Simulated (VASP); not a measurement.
The system is SbPd.

```
Pd Sb
1.0
     0.00000    2.77670    2.77670
     2.77670    0.00000    2.77670
     2.77670    2.77670    0.00000
Pd Sb
1 1
Direct
  0.50000 0.50000 0.50000
  0.00000 0.00000 0.00000
```

Base run:

```yaml
Program: VASP 6.6.1
Functional: PBE
Potentials_or_basis: VASP PAW PBE potentials, release 64 (Pd, Sb)
Cutoff: 500 eV
k_mesh: 12 × 12 × 12
Occupations: tetrahedron
Spin: no spin polarisation
```

Its results: band gap on the k mesh zero (an odd number of electrons rules out a gap without spin polarisation); pressure 0.1 GPa.

**Question.** The run is repeated on the same cell with these changes: functional from PBE to revPBE; occupations from tetrahedron to fermi-dirac, width 0.05 eV. What comes out?

**Answer.** Band gap on the k mesh zero (an odd number of electrons rules out a gap without spin polarisation); pressure 1.5 GPa.

Caveats: spin-orbit coupling is left out, which moves the levels of the heavy elements; an odd number of electrons without spin polarisation forces a metal; a magnetic or distorted state may lie lower; tetrahedron occupations give inexact forces and stress in metals (at least some runs); the PAW data sets were made with another functional, which shifts forces and pressure a little (at least some runs).

Wall-clock times with 2 atoms in the input: PBE single point, 18 s on one MPI rank of Intel Xeon 8481C; revPBE single point, 47 s on one MPI rank of Intel Xeon (Emerald Rapids). Launch command: `mpirun -np 1 vasp_std > vasp.out`. This isn't a like-for-like benchmark. The hosts were shared with other jobs.
